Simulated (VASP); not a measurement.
# TiAl (Cm) in VASP: a series of runs, part 2 of 2

VASP 6.6.1.

### 4 Single point, PBEsol (the part above a cut slid along it)

The input, INCAR:

```
SYSTEM = TiAl
PREC = Accurate
ENCUT = 520
EDIFF = 1E-6
ISMEAR = 0
SIGMA = 0.15
LREAL = .False.
LASPH = .True.
NELM = 80
ALGO = Fast
ISIF = 2
LWAVE = .False.
LCHARG = .False.
GGA = PS
NBANDS = 32
ISYM = 0
```

The input, KPOINTS:

```
regular mesh
0
Gamma
  14 14 5
  0 0 0
```

The input, POSCAR:

```
TiAl
1.0
    0.0000000000     -3.1560751060      0.0000000000
    0.0000000000      0.0000000000     -3.1560751060
    9.4682253181     -0.2630062588     -1.5780375530
Ti Al
3 3
Direct
   -0.0625000000     -0.3750000000      0.7500000000
   -0.0069444444     -0.0416666667      0.0833333333
   -0.0347222222     -0.2083333333      0.4166666667
    0.4236111111      0.0416666667      0.9166666667
    0.4791666667      0.3750000000      0.2500000000
    0.4513888889      0.2083333333      0.5833333333
```

Potentials or basis: VASP PAW PBE potentials, release 64 (Ti_sv, Al).

Run with:

```console
cat potpaw_PBE.64/Ti_sv/POTCAR potpaw_PBE.64/Al/POTCAR > POTCAR
mpirun -np 1 vasp_std > vasp.out
```

OUTCAR:

```text
SYSTEM = TiAl
   PREC = Accurate
   ENCUT = 520
   EDIFF = 1E-6
   ISMEAR = 0
   LREAL = .False.
   LASPH = .True.
   NELM = 80
   ISIF = 2
   GGA = PS
   ISYM = 0

 ion  position               nearest neighbor table
   1  0.938  0.625  0.750-   6 2.73   4 2.73   6 2.73   4 2.73   4 2.73   6 2.73   4 2.73   6 2.73

   2  0.993  0.958  0.083-   4 2.05   4 2.42   5 2.73   5 2.73   5 2.73   5 2.73
   3  0.965  0.792  0.417-   6 2.73   6 2.73   6 2.73   6 2.73   5 2.73   5 2.73   5 2.73   5 2.73

   4  0.424  0.042  0.917-   2 2.05   2 2.42   1 2.73   1 2.73   1 2.73   1 2.73   6 3.16
   5  0.479  0.375  0.250-   3 2.73   2 2.73   2 2.73   3 2.73   3 2.73   2 2.73   2 2.73   3 2.73
                             6 3.16
   6  0.451  0.208  0.583-   3 2.73   3 2.73   3 2.73   3 2.73   1 2.73   1 2.73   1 2.73   1 2.73
                             5 3.16   4 3.16

IMPORTANT INFORMATION: All symmetrisations will be switched off!
NOSYMM: (Re-)initialisation of all symmetry stuff for point group C_1.

----------------------------------------------------------------------------------------

                                     Primitive cell

  volume of cell :      94.3112

  direct lattice vectors                    reciprocal lattice vectors
     0.000000000 -3.156075106  0.000000000    -0.008801368 -0.316849240  0.000000000
     0.000000000  0.000000000 -3.156075106    -0.052808207  0.000000000 -0.316849240
     9.468225318 -0.263006259 -1.578037553     0.105616413  0.000000000  0.000000000

  length of vectors
     3.156075106  3.156075106  9.602430186     0.316971458  0.321219781  0.105616413

  position of ions in fractional coordinates (direct lattice)
     0.937500000  0.625000000  0.750000000
     0.993055556  0.958333333  0.083333333
     0.965277778  0.791666667  0.416666667
     0.423611111  0.041666667  0.916666667
     0.479166667  0.375000000  0.250000000
     0.451388889  0.208333333  0.583333333

  ion indices of the primitive-cell ions
   primitive index   ion index
                 1           1
                 2           2
[... 121 lines left out ...]
  Thomas-Fermi vector in A             =   2.411753
   LORBIT       =      0    0 simple, 1 ext, 2 COOP (PROOUT), +10 PAW based schemes
   GGA     = PS    functional components
   LHFCALC =     F    Hartree Fock is set to
   AEXX    =    0.0000 exact exchange contribution
   IVDW    =     0    specifies the selected vdW correction
   LEPSILON=     F    determine dielectric tensor
   LRPA    =     F    only Hartree local field effects (RPA)
 non-spin polarized calculation
 RMM-DIIS sequential band-by-band and
 Gauss-broadening in eV      SIGMA  =   0.15
  energy-cutoff  :      520.00
  volume of cell :       94.31
 maximum number of plane-waves:      2571
   NGX = 11   NGY = 11   NGZ = 35

 number of electron      44.9999993 magnetization

 Free energy of the ion-electron system (eV)
  ---------------------------------------------------
  ext. energy  EPLUGINS =         0.00000000
  ---------------------------------------------------
  free energy    TOTEN  =       -36.32055747 eV

  energy without entropy =      -36.25423872  energy(sigma->0) =      -36.28739809

 E-fermi :   8.6402     XC(G=0): -11.2520

 val. band max:        8.6387722420   @ k =   0.4286  -0.4286   0.2000
 cond. band min:       8.6404682695   @ k =  -0.3571   0.3571   0.4000
 fundamental gap:      0.0016960275
 Fermi energy:         8.6401806503

 k-point     1 :       0.0000    0.0000    0.0000
  band No.  band energies     occupation
      1     -47.9403      2.00000
      2     -47.9067      2.00000
      3     -47.5410      2.00000
      4     -24.3674      2.00000
      5     -24.2875      2.00000
      6     -24.2535      2.00000
[... 829 lines left out ...]
     31      11.4457      0.00000
     32      11.9302      0.00000

 [... further k-points ...]

------------------------ aborting loop because EDIFF is reached ----------------------------------------

  FORCE on cell =-STRESS in cart. coord.  units (eV):
  Direction    XX          YY          ZZ          XY          YZ          ZX
  --------------------------------------------------------------------------------------
  -------------------------------------------------------------------------------------
  Total       11.5315412      7.1299004     -2.4711002      5.7204827      0.0001599     -0.0002335
  in kB      195.9001169    121.1241671    -41.9795423     97.1806988      0.0027163     -0.0039667
  external PRESSURE =      91.6815806 kB  Pullay stress =       0.0000000 kB

 VOLUME and BASIS-vectors are now :
 -----------------------------------------------------------------------------
  energy-cutoff  :      520.00
  volume of cell :       94.31
      direct lattice vectors                 reciprocal lattice vectors
     0.000000000 -3.156075106  0.000000000    -0.008801368 -0.316849240  0.000000000
     0.000000000  0.000000000 -3.156075106    -0.052808207  0.000000000 -0.316849240
     9.468225318 -0.263006259 -1.578037553     0.105616413  0.000000000  0.000000000

 POSITION                                       TOTAL-FORCE (eV/Angst)
 -----------------------------------------------------------------------------------
      7.10117     -3.15608     -3.15608         0.257557     -0.161455      0.000012
      0.78902     -3.15608     -3.15608         5.963048      3.286170     -0.000035
      3.94509     -3.15608     -3.15608         0.220848      0.075817     -0.000011
      8.67921     -1.57804     -1.57804        -6.366525     -3.197295      0.000017
      2.36706     -1.57804     -1.57804        -0.036832     -0.026509      0.000014
      5.52313     -1.57804     -1.57804        -0.038095      0.023273      0.000002
 -----------------------------------------------------------------------------------
    total drift:                               -0.000334      0.000129     -0.000010

  FREE ENERGIE OF THE ION-ELECTRON SYSTEM (eV)
  ---------------------------------------------------
  free  energy   TOTEN  =       -36.3205574662 eV

  energy  without entropy=      -36.2542387227  energy(sigma->0) =      -36.28739809
```

stdout:

```text
POSCAR found type information on POSCAR TiAl
 POSCAR found :  2 types and       6 ions
 scaLAPACK will be used
 -----------------------------------------------------------------------------
|                                                                             |
|                                                                             |
[... 91 lines left out ...]
WARNING in EDDRMM: call to ZHEGV failed, returncode =   6  3     13
WARNING in EDDRMM: call to ZHEGV failed, returncode =   6  3     16
WARNING in EDDRMM: call to ZHEGV failed, returncode =   8  4      9
WARNING in EDDRMM: call to ZHEGV failed, returncode =   6  3      5
WARNING in EDDRMM: call to ZHEGV failed, returncode =   8  4     14
WARNING in EDDRMM: call to ZHEGV failed, returncode =   6  3      6
WARNING in EDDRMM: call to ZHEGV failed, returncode =   6  3     16
WARNING in EDDRMM: call to ZHEGV failed, returncode =   8  4     11
```

Wall time 2.2 h (1 thread of Oxide Virtual Turin-like, shared host); peak memory 1.1 GiB.

What came out:

- Free energy: -36.3206 eV
- Pressure: 9.2 GPa
- Largest force: 7.124 eV/Å
- Band gap on the k mesh: zero (an odd number of electrons rules out a gap without spin polarisation)

Forces in eV/Å, atoms in the order of the input:
```
Ti   0.258 -0.161  0.000
Ti   5.963  3.286  0.000
Ti   0.221  0.076  0.000
Al  -6.367 -3.197  0.000
Al  -0.037 -0.027  0.000
Al  -0.038  0.023  0.000
```

Stress tensor (GPa, compression positive):
```
19.59  9.72  0.00
 9.72 12.11  0.00
 0.00  0.00 -4.20
```

Caveat: the cell differs from its parent crystal (the part above a cut slid along it); the stress differs along the axes, from -4 to 20 GPa; the PAW data sets were made with another functional, which shifts forces and pressure a little.

### 5 Summary

| cell | gap on the mesh (eV) | pressure (GPa) | largest force (eV/Å) |
| --- | --- | --- | --- |
| a = 3.156, b = 3.156, c = 9.584 Å, angles 83.7, 83.7, 90.0°, 6 atoms | none | 13.1 | 16.76 |
| a = 3.156, b = 3.156, c = 9.497 Å, angles 86.8, 86.8, 90.0°, 6 atoms | none | 4.0 | 4.58 |
| a = 3.156, b = 3.156, c = 9.602 Å, angles 80.5, 88.4, 90.0°, 6 atoms | none | 9.2 | 7.12 |

Alike in all rows: task single point; level PBEsol; potentials or basis VASP PAW PBE potentials, release 64 (Ti_sv, Al); no spin polarisation; k mesh 14 × 14 × 5; cutoff (eV) 520; smearing gaussian 0.15 eV.

Caveats: the PAW data sets were made with another functional, which shifts forces and pressure a little; atoms lie so close that the PAW spheres overlap strongly, which falsifies energies and pressures (at least some runs); the stress differs along the axes, from 1 to 37 GPa (at least some runs); the cell stands under pressure (at least some runs); the stress differs along the axes, from -4 to 20 GPa (at least some runs).

Absolute energies hang on the potentials; compare differences alone.
